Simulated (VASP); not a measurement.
# HfSi (wurtzite type) (P6_3/mmc) in VASP: further runs, part 2 of 2

VASP 6.6.1. Earlier steps stand in the parts before.

### 4 Single point, PBE

This run uses another cell than the first one, of 17.49 Å³/atom.

INCAR

```
SYSTEM = HfSi
ALGO = Normal ; EDIFF = 1E-7
ENCUT = 520 ; GGA = PE
ISIF = 2 ; ISMEAR = -1
LASPH = .TRUE. ; LCHARG = .FALSE.
LREAL = .FALSE. ; LWAVE = .FALSE.
NBANDS = 22 ; NELM = 80
PREC = Accurate ; SIGMA = 0.1
```

KPOINTS

```
k-points
0
G
  10 10 6
  0 0 0
```

POSCAR

```
HfSi
1.0
    3.9310835777      0.0000000000      0.0000000000
   -1.9655417888      3.4044182427      0.0000000000
    0.0000000000      0.0000000000      5.2278379793
Si Hf
2 2
Direct
    0.0000000000      0.0000000000      0.0000000000
    0.0000000000      0.0000000000      0.5000000000
    0.3333333333      0.6666666667      0.2500000000
    0.6666666667      0.3333333333      0.7500000000
```

Potentials or basis: VASP PAW PBE potentials, release 64 (Si, Hf_pv).

On the command line:

```
> cat potpaw_PBE.64/Si/POTCAR potpaw_PBE.64/Hf_pv/POTCAR > POTCAR
> mpirun -np 1 vasp_std > vasp.out
```

OUTCAR:

```text
SYSTEM = HfSi
   EDIFF = 1E-7
   ENCUT = 520
   GGA = PE
   ISIF = 2
   ISMEAR = -1
   LASPH = .TRUE.
   LREAL = .FALSE.
   NELM = 80
   PREC = Accurate

 ion  position               nearest neighbor table
   1  0.000  0.000  0.000-   2 2.61   2 2.61   4 2.62   3 2.62   3 2.62   4 2.62   4 2.62   3 2.62

   2  0.000  0.000  0.500-   1 2.61   1 2.61   4 2.62   3 2.62   3 2.62   4 2.62   4 2.62   3 2.62

   3  0.333  0.667  0.250-   1 2.62   2 2.62   1 2.62   2 2.62   1 2.62   2 2.62   4 3.46   4 3.46
                             4 3.46   4 3.46   4 3.46   4 3.46
   4  0.667  0.333  0.750-   1 2.62   2 2.62   1 2.62   2 2.62   1 2.62   2 2.62   3 3.46   3 3.46
                             3 3.46   3 3.46   3 3.46   3 3.46

  LATTYP: Found a hexagonal cell.
 ALAT       =     3.9310835777
 C/A-ratio  =     1.3298719999

  Lattice vectors:

 A1 = (   3.9310835777,   0.0000000000,   0.0000000000)
 A2 = (  -1.9655417888,   3.4044182427,   0.0000000000)
 A3 = (   0.0000000000,   0.0000000000,   5.2278379793)

Analysis of symmetry for initial positions (statically):
=====================================================================
 Subroutine PRICEL returns:
 Original cell was already a primitive cell.

 Routine SETGRP: Setting up the symmetry group for a
 hexagonal supercell.

 Subroutine GETGRP returns: Found 24 space group operations
 (whereof 12 operations were pure point group operations)
 out of a pool of 24 trial point group operations.

The static configuration has the point symmetry D_3d.
 The point group associated with its full space group is D_6h.

Analysis of symmetry for dynamics (positions and initial velocities):
=====================================================================
 Subroutine PRICEL returns:
 Original cell was already a primitive cell.

 Routine SETGRP: Setting up the symmetry group for a
 hexagonal supercell.

 Subroutine GETGRP returns: Found 24 space group operations
 (whereof 12 operations were pure point group operations)
[... 125 lines left out ...]
   IMIX   =      4    mixing-type and parameters
     AMIX     =   0.40;   BMIX     =  1.00
     AMIX_MAG =   1.60;   BMIX_MAG =  1.00
  volume/ion in A,a.u.               =      17.49       118.04
  Fermi-wavevector in a.u.,A,eV,Ry     =   1.206429  2.279820 19.802882  1.455471
  Thomas-Fermi vector in A             =   2.342096
   LORBIT       =      0    0 simple, 1 ext, 2 COOP (PROOUT), +10 PAW based schemes
   GGA     = PE    functional components
   LHFCALC =     F    Hartree Fock is set to
   AEXX    =    0.0000 exact exchange contribution
   IVDW    =     0    specifies the selected vdW correction
   LEPSILON=     F    determine dielectric tensor
   LRPA    =     F    only Hartree local field effects (RPA)
 non-spin polarized calculation
  energy-cutoff  :      520.00
  volume of cell :       69.96
 maximum number of plane-waves:      1940
 NGX is ok and might be reduce to    30
   NGX = 15   NGY = 15   NGZ = 19

 number of electron      27.9999997 magnetization

 Free energy of the ion-electron system (eV)
  ---------------------------------------------------
  ext. energy  EPLUGINS =         0.00000000
  ---------------------------------------------------
  free energy    TOTEN  =       -33.16252375 eV

  energy without entropy =      -33.14239432  energy(sigma->0) =      -33.15245903

 E-fermi :   7.0326     XC(G=0): -11.3502

 val. band max:        7.0206751764   @ k =   0.0000   0.0000   0.0000
 cond. band min:       7.0494561009   @ k =   0.0000   0.0000   0.1667
 fundamental gap:      0.0287809245
 Fermi energy:         7.0326395583

 k-point     1 :       0.0000    0.0000    0.0000
  band No.  band energies     occupation
      1     -23.6229      2.00000
      2     -23.5949      2.00000
      3     -23.5949      2.00000
      4     -23.5208      2.00000
      5     -23.5208      2.00000
      6     -23.3025      2.00000
[... 589 lines left out ...]
     21      11.6002      0.00000
     22      12.6817      0.00000

 [... further k-points ...]

------------------------ aborting loop because EDIFF is reached ----------------------------------------

  FORCE on cell =-STRESS in cart. coord.  units (eV):
  Direction    XX          YY          ZZ          XY          YZ          ZX
  --------------------------------------------------------------------------------------
  -------------------------------------------------------------------------------------
  Total        4.8133401      4.8133401      4.7725534      0.0000000      0.0000000      0.0000000
  in kB      110.2249280    110.2249280    109.2909167      0.0000000      0.0000000      0.0000000
  external PRESSURE =     109.9135909 kB  Pullay stress =       0.0000000 kB

 VOLUME and BASIS-vectors are now :
 -----------------------------------------------------------------------------
  energy-cutoff  :      520.00
  volume of cell :       69.96
      direct lattice vectors                 reciprocal lattice vectors
     3.931083578  0.000000000  0.000000000     0.254382788  0.146867971  0.000000000
    -1.965541789  3.404418243  0.000000000     0.000000000  0.293735942  0.000000000
     0.000000000  0.000000000  5.227837979     0.000000000  0.000000000  0.191283663

 POSITION                                       TOTAL-FORCE (eV/Angst)
 -----------------------------------------------------------------------------------
      0.00000      0.00000      0.00000         0.000000      0.000000      0.000000
      0.00000      0.00000      2.61392        -0.000000      0.000000      0.000000
     -0.00000      2.26961      1.30696        -0.000000      0.000000      0.000000
      1.96554      1.13481      3.92088         0.000000     -0.000000     -0.000000
 -----------------------------------------------------------------------------------
    total drift:                               -0.000000      0.000000     -0.000000

  FREE ENERGIE OF THE ION-ELECTRON SYSTEM (eV)
  ---------------------------------------------------
  free  energy   TOTEN  =       -33.1625237471 eV

  energy  without entropy=      -33.1423943181  energy(sigma->0) =      -33.15245903
```

OSZICAR:

```text
N       E                     dE             d eps       ncg     rms          rms(c)
DAV:   1     0.817845434780E+02    0.81785E+02   -0.14479E+04  2464   0.116E+03
DAV:   2    -0.304885967528E+02   -0.11227E+03   -0.10696E+03  3006   0.263E+02
DAV:   3    -0.350368964145E+02   -0.45483E+01   -0.44887E+01  3254   0.363E+01
DAV:   4    -0.350928497814E+02   -0.55953E-01   -0.55911E-01  3060   0.471E+00
DAV:   5    -0.350935371045E+02   -0.68732E-03   -0.68722E-03  3254   0.493E-01    0.687E+01
DAV:   6    -0.333198591449E+02    0.17737E+01   -0.41764E+00  2830   0.880E+00    0.436E+01
DAV:   7    -0.332654294015E+02    0.54430E-01   -0.23196E+00  3172   0.716E+00    0.527E+00
DAV:   8    -0.331637449570E+02    0.10168E+00   -0.65840E-01  2790   0.355E+00    0.878E-01
DAV:   9    -0.331624857725E+02    0.12592E-02   -0.30171E-02  2950   0.920E-01    0.226E-01
DAV:  10    -0.331625386205E+02   -0.52848E-04   -0.69845E-04  3138   0.133E-01    0.196E-01
DAV:  11    -0.331625343548E+02    0.42657E-05   -0.23923E-04  3138   0.710E-02    0.118E-01
DAV:  12    -0.331625242629E+02    0.10092E-04   -0.26649E-05  2942   0.266E-02    0.278E-02
DAV:  13    -0.331625236690E+02    0.59396E-06   -0.35770E-06  3410   0.105E-02    0.275E-03
DAV:  14    -0.331625237889E+02   -0.11994E-06   -0.72240E-08  1898   0.156E-03    0.394E-03
DAV:  15    -0.331625237471E+02    0.41870E-07   -0.64756E-09  1784   0.510E-04
   1 F= -.33162524E+02 E0= -.33152459E+02  d E =-.201294E-01
```

stdout:

```text
POSCAR found type information on POSCAR SiHf
 POSCAR found :  2 types and       4 ions
 scaLAPACK will be used
 LDA part: xc-table for (Slater+PW92), standard interpolation
 POSCAR, INCAR and KPOINTS ok, starting setup
 FFT: planning ... GRIDC
 FFT: planning ... GRID_SOFT
 FFT: planning ... GRID
 WAVECAR not read
 entering main loop
```

It took 88 s on 1 thread of Intel Xeon 8259CL, shared host; peak memory 0.23 GiB.

What came out:

```
Free energy            : -33.1625 eV
Pressure               : 11.0 GPa
Band gap on the k mesh : zero (bands 14 and 15 overlap by 0.44 eV)
```

Stress tensor (GPa, compression positive):
```
11.02  0.00  0.00
 0.00 11.02  0.00
 0.00  0.00 10.93
```

Levels at points of the mesh, in eV from the Fermi level:
```csv
k point,band 12,band 13,band 14,band 15,band 16,band 17
"(0.00, 0.00, 0.00)",-0.08,-0.08,-0.01,-0.01,0.02,0.02
"(0.50, 0.00, 0.00)",-2.24,-1.98,-1.41,1.53,2.29,2.48
"(0.00, 0.00, 0.50)",-2.57,-1.35,-1.35,1.99,1.99,1.99
"(0.50, 0.00, 0.50)",-1.92,-1.80,-1.80,1.69,1.69,1.95
```

Caveat: the cell stands under pressure; spin-orbit coupling is left out, which moves the levels of the heavy elements.
